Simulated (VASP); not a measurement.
A run of VASP 6.6.1 is set up as follows.

The input POSCAR:

```
SiMo3
1.0
    4.8513311800      0.0000000000      0.0000000000
    0.0000000000      4.8513311800      0.0000000000
    0.0000000000      0.0000000000      4.8513311800
Si Mo
2 6
Direct
    0.0000000000      0.0000000000      0.0000000000
    0.5000000000      0.5000000000      0.5000000000
    0.2500000000      0.0000000000      0.5000000000
    0.5000000000      0.7500000000      0.0000000000
    0.7500000000      0.0000000000      0.5000000000
    0.5000000000      0.2500000000      0.0000000000
    0.0000000000      0.5000000000      0.7500000000
    0.0000000000      0.5000000000      0.2500000000
```

File INCAR.step1:

```
ALGO     = Normal         # electronic algorithm
EDIFF    = 1E-4           # SCF threshold, eV
ENCUT    = 520            # plane-wave cutoff, eV
GGA      = PE             # functional
ISMEAR   = -1             # smearing method
LASPH    = True           # aspherical terms in the spheres
LCHARG   = False          # write CHGCAR
LREAL    = False          # projectors in reciprocal space
LWAVE    = True           # write WAVECAR
NBANDS   = 56             # bands
NELM     = 80             # most SCF steps
PREC     = Accurate       # precision mode
SIGMA    = 0.1            # smearing width, eV
```

Contents of INCAR.step2:

```
ALGO     = Normal         # electronic algorithm
EDIFF    = 1E-6           # SCF threshold, eV
ENCUT    = 520            # plane-wave cutoff, eV
ISIF     = 2              # what is computed and relaxed
ISMEAR   = -1             # smearing method
ISTART   = 1            
LASPH    = True           # aspherical terms in the spheres
LCHARG   = True           # write CHGCAR
LELF     = True           # ELF
LMIXTAU  = True         
LREAL    = False          # projectors in reciprocal space
LVHAR    = True         
LWAVE    = False          # write WAVECAR
METAGGA  = R2SCAN         # meta-GGA
NBANDS   = 56             # bands
NELM     = 80             # most SCF steps
PREC     = Accurate       # precision mode
SIGMA    = 0.1            # smearing width, eV
```

KPOINTS

```
k-points
0
Gamma
  7 7 7
```

Potentials or basis: VASP PAW PBE potentials, release 64 (Si, Mo_sv).

Launch:

```sh
$ cat potpaw_PBE.64/Si/POTCAR potpaw_PBE.64/Mo_sv/POTCAR > POTCAR
$ cp INCAR.step1 INCAR
$ mpirun -np 1 vasp_std > vasp.out
$ cp INCAR.step2 INCAR
$ mpirun -np 1 vasp_std > vasp.out
```

(1) Predict the pressure.

(2) Predict the band gap on the k mesh.

## Answers

(1) 6.6 GPa.

(2) zero (bands 46 and 47 overlap by 2.18 eV).

Caveat: the cell stands under pressure; the PAW data sets were made with another functional, which shifts forces and pressure a little.

Timing: the r2SCAN single point behind this (8 atoms in its input) took 3.4 min of wall time on one MPI rank of Intel Xeon 6975P-C (Granite Rapids). The host was shared with other jobs.
